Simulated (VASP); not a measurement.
# PrScO (P4/mmm) in VASP: further runs

The runs below take PrScO through single point, with PBE.

Program: VASP 6.6.1. These are calculated values, not measurements. Logs are shortened: lines on timing, memory, paths and dates and some standing lists are left out, and cuts for length are marked.

### 1 The cell of the first run

It takes space group P4/mmm (No. 123, tetragonal). The conventional cell has a = 3.033 Å, b = 3.033 Å, c = 7.548 Å, α = 90.00°, β = 90.00°, γ = 90.00°. Pr (site symmetry 4/mmm) has 4 Pr at 3.03 Å and 2 Sc at 3.77 Å within 4.0 Å. Within 2.8 Å of Sc (site symmetry 4/mmm) lie 4 O at 2.14 Å. O (site symmetry 4/mmm) has 4 Sc at 2.14 Å within 2.8 Å.

The cell was generated, and may not be a known phase.

### 2 Single point, PBE

INCAR

```
PREC = Accurate
ENCUT = 600
EDIFF = 1E-6
ISMEAR = 0
SIGMA = 0.2
LREAL = F
LASPH = T
NELM = 200
ALGO = Normal
ISIF = 2
LWAVE = F
LCHARG = T
GGA = PE
LELF = T
LVHAR = T
NBANDS = 22
GGA_COMPAT = F
LMAXMIX = 6
```

KPOINTS

```
Automatic mesh
0
Gamma
  6 6 4
```

POSCAR

```
PrScO
1.0
    3.0334048998      0.0000000000      0.0000000000
    0.0000000000      3.0334048998      0.0000000000
    0.0000000000      0.0000000000      7.5479534371
Pr Sc O
1 1 1
Direct
    0.5000000000      0.5000000000      0.0000000000
    0.5000000000      0.5000000000      0.5000000000
    0.0000000000      0.0000000000      0.5000000000
```

Potentials or basis: VASP PAW PBE potentials, release 64 (Pr, Sc_sv, O).

Started as:

```console
> cat potpaw_PBE.64/Pr/POTCAR potpaw_PBE.64/Sc_sv/POTCAR potpaw_PBE.64/O/POTCAR > POTCAR
> mpirun -np 1 vasp_std > vasp.out
```

OUTCAR:

```text
PREC = Accurate
   ENCUT = 600
   EDIFF = 1E-6
   ISMEAR = 0
   LREAL = F
   LASPH = T
   NELM = 200
   ISIF = 2
   GGA = PE

 ion  position               nearest neighbor table
   1  0.500  0.500  0.000-
   2  0.500  0.500  0.500-   3 2.14   3 2.14   3 2.14   3 2.14
   3  0.000  0.000  0.500-   2 2.14   2 2.14   2 2.14   2 2.14

  LATTYP: Found a simple tetragonal cell.
 ALAT       =     3.0334048998
 C/A-ratio  =     2.4882775912

  Lattice vectors:

 A1 = (   3.0334048998,   0.0000000000,   0.0000000000)
 A2 = (   0.0000000000,   3.0334048998,   0.0000000000)
 A3 = (   0.0000000000,   0.0000000000,   7.5479534371)

Analysis of symmetry for initial positions (statically):
=====================================================================
 Subroutine PRICEL returns:
 Original cell was already a primitive cell.

 Routine SETGRP: Setting up the symmetry group for a
 simple tetragonal supercell.

 Subroutine GETGRP returns: Found 16 space group operations
 (whereof 16 operations were pure point group operations)
 out of a pool of 16 trial point group operations.

The static configuration has the point symmetry D_4h.

Analysis of symmetry for dynamics (positions and initial velocities):
=====================================================================
 Subroutine PRICEL returns:
 Original cell was already a primitive cell.

 Routine SETGRP: Setting up the symmetry group for a
 simple tetragonal supercell.

 Subroutine GETGRP returns: Found 16 space group operations
 (whereof 16 operations were pure point group operations)
 out of a pool of 16 trial point group operations.

The dynamic configuration has the point symmetry D_4h.

 Subroutine INISYM returns: Found 16 space group operations
 (whereof 16 operations are pure point group operations),
 and found     1 'primitive' translations

----------------------------------------------------------------------------------------

                                     Primitive cell

  volume of cell :      69.4528

  direct lattice vectors                    reciprocal lattice vectors
     3.033404900  0.000000000  0.000000000     0.329662552  0.000000000  0.000000000
     0.000000000  3.033404900  0.000000000     0.000000000  0.329662552  0.000000000
     0.000000000  0.000000000  7.547953437     0.000000000  0.000000000  0.132486244

  length of vectors
     3.033404900  3.033404900  7.547953437     0.329662552  0.329662552  0.132486244

  position of ions in fractional coordinates (direct lattice)
     0.500000000  0.500000000  0.000000000
     0.500000000  0.500000000  0.500000000
     0.000000000  0.000000000  0.500000000

  ion indices of the primitive-cell ions
   primitive index   ion index
                 1           1
                 2           2
                 3           3

----------------------------------------------------------------------------------------

 KPOINTS: Automatic mesh

Automatic generation of k-mesh.
 Grid dimensions read from file:
 generate k-points for:    6    6    4

 Generating k-lattice:

  Cartesian coordinates                     Fractional coordinates (reciprocal lattice)
     0.054943759  0.000000000  0.000000000     0.166666667  0.000000000  0.000000000
     0.000000000  0.054943759  0.000000000     0.000000000  0.166666667  0.000000000
     0.000000000  0.000000000  0.033121561     0.000000000  0.000000000  0.250000000

  Length of vectors
     0.054943759  0.054943759  0.033121561

  Shift w.r.t. Gamma in fractional coordinates (k-lattice)
     0.000000000  0.000000000  0.000000000

 Subroutine IBZKPT returns following result:
 ===========================================

 Found     30 irreducible k-points:

 Following reciprocal coordinates:
            Coordinates               Weight
  0.000000  0.000000  0.000000      1.000000
  0.166667  0.000000  0.000000      4.000000
  0.333333  0.000000  0.000000      4.000000
  0.500000  0.000000  0.000000      2.000000
  0.166667  0.166667  0.000000      4.000000
  0.333333  0.166667  0.000000      8.000000
[... 16 lines left out ...]
  0.333333  0.000000  0.500000      4.000000
  0.500000  0.000000  0.500000      2.000000
 [... further k-points ...]
   k-points           NKPTS =     30   k-points in BZ     NKDIM =     30   number of bands    NBANDS=     22
   number of dos      NEDOS =    301   number of ions     NIONS =      3
   total plane-waves  NPLWV =  34560
   dimension x,y,z NGX =    24 NGY =   24 NGZ =   60
   dimension x,y,z NGXF=    48 NGYF=   48 NGZF=  120
   ions per type =               1   1   1
   NGX,Y,Z   is equivalent  to a cutoff of  13.15, 13.15, 13.22 a.u.
   NGXF,Y,Z  is equivalent  to a cutoff of  26.31, 26.31, 26.43 a.u.
 SYSTEM =  unknown system
   PREC   = accura    normal or accurate (medium, high low for compatibility)
   ISTART =      0    job   : 0-new  1-cont  2-samecut
   ICHARG =      2    charge: 1-file 2-atom 10-const
   ISPIN  =      1    spin polarized calculation?
   LNONCOLLINEAR =      F non collinear calculations
   LSORBIT =      F    spin-orbit coupling
   LASPH  =      T    aspherical Exc in radial PAW
   ENCUT  =  600.0 eV  44.10 Ry    6.64 a.u.   6.06  6.06 15.08*2*pi/ulx,y,z
   NELM   =    200;   NELMIN=  2; NELMDL= -5     # of ELM steps
   EDIFF  = 0.1E-05   stopping-criterion for ELM
   LREAL  =      F    real-space projection
   EDIFFG = 0.1E-04   stopping-criterion for IOM
   NSW    =      0    number of steps for IOM
   IBRION =     -1    ionic relax: 0-MD 1-quasi-New 2-CG
   NFREE  =      0    steps in history (QN), initial steepest desc. (CG)
   ISIF   =      2    stress and relaxation
   ISYM   =      2    0-nonsym 1-usesym 2-fastsym
   POTIM  = 0.5000    time-step for ionic-motion
   TEBEG  =    0.0;   TEEND  =   0.0 temperature during run
   PSTRESS=    0.0 pullay stress
   NELECT =      30.0000    total number of electrons
   NUPDOWN=      -1.0000    fix difference up-down
   EMIN   =  10.00;   EMAX   =-10.00  energy-range for DOS
   EFERMI =   0.00;   METHOD = LEGACY
   ISMEAR =     0;   SIGMA  =   0.20  broadening in eV -4-tet -1-fermi 0-gaus
   EFERMI_NEDOS =   21; number of points for ismear=-14 and -15
   IALGO  =     38    algorithm
   IMIX   =      4    mixing-type and parameters
     AMIX     =   0.40;   BMIX     =  1.00
     AMIX_MAG =   1.60;   BMIX_MAG =  1.00
  volume/ion in A,a.u.               =      23.15       156.23
  Fermi-wavevector in a.u.,A,eV,Ry     =   1.237519  2.338572 20.836691  1.531454
  Thomas-Fermi vector in A             =   2.372083
   LORBIT       =      0    0 simple, 1 ext, 2 COOP (PROOUT), +10 PAW based schemes
   GGA     = PE    functional components
   LHFCALC =     F    Hartree Fock is set to
   AEXX    =    0.0000 exact exchange contribution
   IVDW    =     0    specifies the selected vdW correction
   LEPSILON=     F    determine dielectric tensor
   LRPA    =     F    only Hartree local field effects (RPA)
 non-spin polarized calculation
 Gauss-broadening in eV      SIGMA  =   0.20
  energy-cutoff  :      600.00
  volume of cell :       69.45
 maximum number of plane-waves:      2360
   NGX = 13   NGY = 13   NGZ = 31

 number of electron      30.0000013 magnetization

 Free energy of the ion-electron system (eV)
  ---------------------------------------------------
  ext. energy  EPLUGINS =         0.00000000
  ---------------------------------------------------
  free energy    TOTEN  =       -20.62211608 eV

  energy without entropy =      -20.33987078  energy(sigma->0) =      -20.48099343

 E-fermi :   4.8158     XC(G=0):  -9.6724

 val. band max:        4.8125181011   @ k =   0.1667   0.0000   0.0000
 cond. band min:       4.8195829759   @ k =   0.1667   0.0000   0.2500
 fundamental gap:      0.0070648748
 Fermi energy:         4.8157663189

 k-point     1 :       0.0000    0.0000    0.0000
  band No.  band energies     occupation
      1     -45.5532      2.00000
      2     -31.2593      2.00000
      3     -24.2483      2.00000
      4     -23.9587      2.00000
      5     -23.9587      2.00000
      6     -14.9047      2.00000
[... 14 lines left out ...]
     21       5.4212      0.00002
     22       5.5111      0.00000

 k-point     2 :       0.1667    0.0000    0.0000
  band No.  band energies     occupation
      1     -45.5391      2.00000
      2     -31.1650      2.00000
      3     -24.2356      2.00000
      4     -24.1301      2.00000
      5     -23.9395      2.00000
      6     -14.6501      2.00000
[... 14 lines left out ...]
     21       5.3737      0.00008
     22       5.5331      0.00000

 k-point     3 :       0.3333    0.0000    0.0000
  band No.  band energies     occupation
      1     -45.5109      2.00000
      2     -30.9678      2.00000
      3     -24.4532      2.00000
      4     -24.2102      2.00000
      5     -23.9008      2.00000
      6     -14.1406      2.00000
[... 14 lines left out ...]
     21       5.4830      0.00000
     22       5.6418      0.00000

 k-point     4 :       0.5000    0.0000    0.0000
  band No.  band energies     occupation
      1     -45.4967      2.00000
      2     -30.8645      2.00000
      3     -24.6062      2.00000
      4     -24.1974      2.00000
      5     -23.8813      2.00000
      6     -14.5813      2.00000
[... 14 lines left out ...]
     21       5.4009      0.00004
     22       5.7767      0.00000

 k-point     5 :       0.1667    0.1667    0.0000
  band No.  band energies     occupation
      1     -45.5254      2.00000
      2     -31.0714      2.00000
      3     -24.2235      2.00000
      4     -24.1375      2.00000
      5     -24.0601      2.00000
      6     -14.4983      2.00000
[... 417 lines left out ...]
 k-point    22 :       0.1667    0.0000    0.5000
  band No.  band energies     occupation
      1     -45.5391      2.00000
      2     -31.1651      2.00000
      3     -24.2353      2.00000
      4     -24.1302      2.00000
      5     -23.9395      2.00000
      6     -14.6518      2.00000
[... 14 lines left out ...]
     21       5.2436      0.00249
     22       5.3833      0.00006

 k-point    23 :       0.3333    0.0000    0.5000
  band No.  band energies     occupation
      1     -45.5109      2.00000
      2     -30.9679      2.00000
      3     -24.4532      2.00000
      4     -24.2100      2.00000
      5     -23.9008      2.00000
      6     -14.1390      2.00000
[... 14 lines left out ...]
     21       5.5635      0.00000
     22       5.6411      0.00000

 k-point    24 :       0.5000    0.0000    0.5000
  band No.  band energies     occupation
      1     -45.4967      2.00000
      2     -30.8646      2.00000
      3     -24.6062      2.00000
      4     -24.1972      2.00000
      5     -23.8813      2.00000
      6     -14.5809      2.00000
[... 14 lines left out ...]
     21       5.7942      0.00000
     22       5.8855      0.00000

 [... further k-points ...]

------------------------ aborting loop because EDIFF is reached ----------------------------------------

  FORCE on cell =-STRESS in cart. coord.  units (eV):
  Direction    XX          YY          ZZ          XY          YZ          ZX
  --------------------------------------------------------------------------------------
  -------------------------------------------------------------------------------------
  Total       -3.7139212     -3.7139212      0.0658664      0.0000000      0.0000000      0.0000000
  in kB      -85.6748367    -85.6748367      1.5194434      0.0000000      0.0000000      0.0000000
  external PRESSURE =     -56.6100767 kB  Pullay stress =       0.0000000 kB

 VOLUME and BASIS-vectors are now :
 -----------------------------------------------------------------------------
  energy-cutoff  :      600.00
  volume of cell :       69.45
      direct lattice vectors                 reciprocal lattice vectors
     3.033404900  0.000000000  0.000000000     0.329662552  0.000000000  0.000000000
     0.000000000  3.033404900  0.000000000     0.000000000  0.329662552  0.000000000
     0.000000000  0.000000000  7.547953437     0.000000000  0.000000000  0.132486244

 POSITION                                       TOTAL-FORCE (eV/Angst)
 -----------------------------------------------------------------------------------
      1.51670      1.51670      0.00000         0.000000      0.000000      0.000000
      1.51670      1.51670      3.77398         0.000000      0.000000      0.000000
      0.00000      0.00000      3.77398         0.000000      0.000000      0.000000
 -----------------------------------------------------------------------------------
    total drift:                                0.000000     -0.000000     -0.000000

  FREE ENERGIE OF THE ION-ELECTRON SYSTEM (eV)
  ---------------------------------------------------
  free  energy   TOTEN  =       -20.6221160811 eV

  energy  without entropy=      -20.3398707752  energy(sigma->0) =      -20.48099343
```

Wall time 78 s (1 thread of Intel Xeon 8481C, shared host); peak memory 0.23 GiB.

What came out:

```yaml
Free_energy: -20.6221 eV
Pressure: -5.7 GPa
Band_gap_on_the_k_mesh: zero (bands 15 and 16 overlap by 1.00 eV)
```

Caveat: the stress differs along the axes, from -9 to 0 GPa; spin-orbit coupling is left out, which moves the levels of the heavy elements; the run has no spin polarisation; semilocal functionals describe open f shells poorly, which spoils levels, moments and volumes. With open d or f shells a metallic result of PBE can be an artefact of self-interaction; +U or a hybrid may open a gap.

### 3 Single point, PBE

This run uses another cell than the first one, of 19.55 Å³/atom.

INCAR

```
SYSTEM = PrScO
  PREC = Accurate
  ENCUT = 600
  EDIFF = 1E-6
  ISMEAR = 0
  SIGMA = 0.1
  LREAL = .False.
  LASPH = .True.
  NELM = 200
  ALGO = Normal
  ISIF = 2
  LWAVE = .False.
  LCHARG = .True.
  GGA = PE
  LELF = .True.
  LVHAR = .True.
  NBANDS = 22
  GGA_COMPAT = .False.
  LMAXMIX = 6
```

KPOINTS

```
regular mesh
0
Gamma
  6 6 4
  0 0 0
```

POSCAR

```
PrScO
1.0
    3.7216236070      0.0000000000      0.0000000000
    0.0000000000      3.7216236070      0.0000000000
    0.0000000000      0.0000000000      4.2347039562
Pr Sc O
1 1 1
Direct
    0.5000000000      0.5000000000      0.5000000000
    0.0000000000      0.0000000000      0.0000000000
    0.0000000000      0.0000000000      0.5000000000
```

Potentials or basis: VASP PAW PBE potentials, release 64 (Pr, Sc_sv, O).

Started as:

```console
> cat potpaw_PBE.64/Pr/POTCAR potpaw_PBE.64/Sc_sv/POTCAR potpaw_PBE.64/O/POTCAR > POTCAR
> mpirun -np 1 vasp_std > vasp.out
```

Run time: 3.7 min. Hardware: 1 thread of Intel Xeon 8481C, shared host; peak memory 0.22 GiB.

It converged, with:

| Quantity | Value |
| --- | --- |
| Free energy | -22.0682 eV |
| Pressure | -4.3 GPa |
| Band gap on the k mesh | zero (bands 15 and 16 overlap by 0.15 eV) |

Stress tensor (GPa, compression positive):
```
-6.31  0.00  0.00
 0.00 -6.31  0.00
 0.00  0.00 -0.35
```

Levels at points of the mesh, in eV from the Fermi level:
| k point | band 11 | band 12 | band 13 | band 14 | band 15 | band 16 | band 17 | band 18 | band 19 | band 20 |
| --- | --- | --- | --- | --- | --- | --- | --- | --- | --- | --- |
| (0.00, 0.00, 0.00) | -4.40 | -4.40 | -3.32 | -1.50 | 0.05 | 0.20 | 0.25 | 0.26 | 0.26 | 0.48 |
| (0.50, 0.00, 0.00) | -5.37 | -4.62 | -0.91 | -0.73 | -0.14 | 0.02 | 0.03 | 0.11 | 0.25 | 0.27 |
| (0.50, 0.50, 0.00) | -4.30 | -4.30 | -1.22 | -0.57 | -0.57 | 0.04 | 0.04 | 0.15 | 0.15 | 0.23 |
| (0.00, 0.00, 0.50) | -4.68 | -4.68 | -1.34 | -0.51 | -0.20 | 0.10 | 0.16 | 0.31 | 0.31 | 0.47 |
| (0.50, 0.00, 0.50) | -6.09 | -5.67 | -1.61 | -0.04 | 0.03 | 0.10 | 0.17 | 0.22 | 0.25 | 0.37 |
| (0.50, 0.50, 0.50) | -4.59 | -4.59 | -0.72 | -0.72 | 0.04 | 0.13 | 0.13 | 0.21 | 0.21 | 0.21 |

Caveat: the k points lie up to 0.37 Å⁻¹ apart; spin-orbit coupling is left out, which moves the levels of the heavy elements; the run has no spin polarisation; semilocal functionals describe open f shells poorly, which spoils levels, moments and volumes. With open d or f shells a metallic result of PBE can be an artefact of self-interaction; +U or a hybrid may open a gap.
